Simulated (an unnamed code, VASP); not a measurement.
**One calculation of HfH5, two programs**

The input INCAR:

```
ALGO = Normal
EDIFF = 1E-6
EDIFFG = -0.04
ENCUT = 600
GGA = PE
IBRION = 2
ISIF = 3
ISMEAR = 0
LASPH = True
LCHARG = False
LREAL = False
LWAVE = False
NELM = 80
NSW = 90
PREC = Accurate
SIGMA = 0.1
```

The input KPOINTS:

```
k-points
0
Gamma
  6 6 4
```

Contents of POSCAR:

```
HfH5
1.0
    3.7399368800      0.0000000000      0.0000000000
   -1.8699684400      3.2388803500      0.0000000000
    0.0000000000      0.0000000000      5.0607446200
Hf H
1 5
Direct
    0.0000000000      0.0000000000      0.0000000000
    0.6666666700      0.3333333300      0.8183208400
    0.6666666700      0.3333333300      0.1816791600
    0.7676399000      0.2323601000      0.0000000000
    0.7676399000      0.5352798100      0.0000000000
    0.4647201900      0.2323601000      0.0000000000
```

Input for the unnamed code:

```yaml
crystal:
  lattice:
    - [3.73993688, 0.0, 0.0]
    - [-1.86996844, 3.23888035, 0.0]
    - [0.0, 0.0, 5.06074462]
  atoms:
    - { symbol: Hf, position: [0.0, 0.0, 0.0] }
    - { symbol: H, position: [0.66666667, 0.33333333, 0.81832084] }
    - { symbol: H, position: [0.66666667, 0.33333333, 0.18167916] }
    - { symbol: H, position: [0.7676399, 0.2323601, 0.0] }
    - { symbol: H, position: [0.7676399, 0.53527981, 0.0] }
    - { symbol: H, position: [0.46472019, 0.2323601, 0.0] }
basis:
  ecutwfc: 420
kpoints:
  mp_grid: { grid: [6, 6, 4] }
hamiltonian:
  xc: pbe
scf:
  occupations: { method: gaussian, width: 0.1 }
  lower_state_search: "off"
output:
  forces: true
  stress: true
  eigenvalues: true
relax:
  adjacent_minimum: "off"
  f_tol: 0.04
  max_steps: 70
  cell: { stress_tol: 0.4 }
```

Alike in both runs: task relaxation of cell and atoms; functional PBE; k mesh 6 × 6 × 4; occupations gaussian, width 0.1 eV; no spin polarisation.

|  | VASP | unnamed code |
| --- | --- | --- |
| version | VASP 6.6.1 | unnamed code |
| potentials or method | VASP PAW PBE potentials, release 64 (Hf_pv, H), cutoff 600 eV | scalar-relativistic, plane waves, PAW |
| valence electrons in the cell | 15 | 31 |

```csv
,VASP,unnamed code,unnamed code less VASP
"gap on the k mesh at the Fermi level, each at its own relaxed structure (eV)",none,none,-
relaxed volume (Å³/atom),17.34,29.39,+12.051
relaxed cell length with the largest relative difference (Å),5.622,7.657,+2.0355
```

A gap of «none» marks a metal or a gap that the smearing closes. One of these differences is far larger than is usual between the two programs; its cause wasn't traced. VASP's potentials hold 15 valence electrons a cell and the unnamed code's 31, so a difference there can come from the potentials and not from the codes.

Neither program's run includes spin-orbit coupling. Noted on VASP's run: the volume moved by over 15 %.

Time and hardware:

- unnamed code: 7.0 min of wall time on 1 thread of an Intel Xeon at 2.5 GHz (Skylake/Cascade Lake), started by `dft run input.yaml --threads 1 --pin off --max-ram 2560MiB --backend cpu --events-out ev --progress --plain --runs-dir out`.

Each run was timed once on a host shared with other jobs, which can slow it. The unnamed code's time covers its whole relaxation, of 43 steps. The unnamed code was a development build. These times show the scale of the cost.
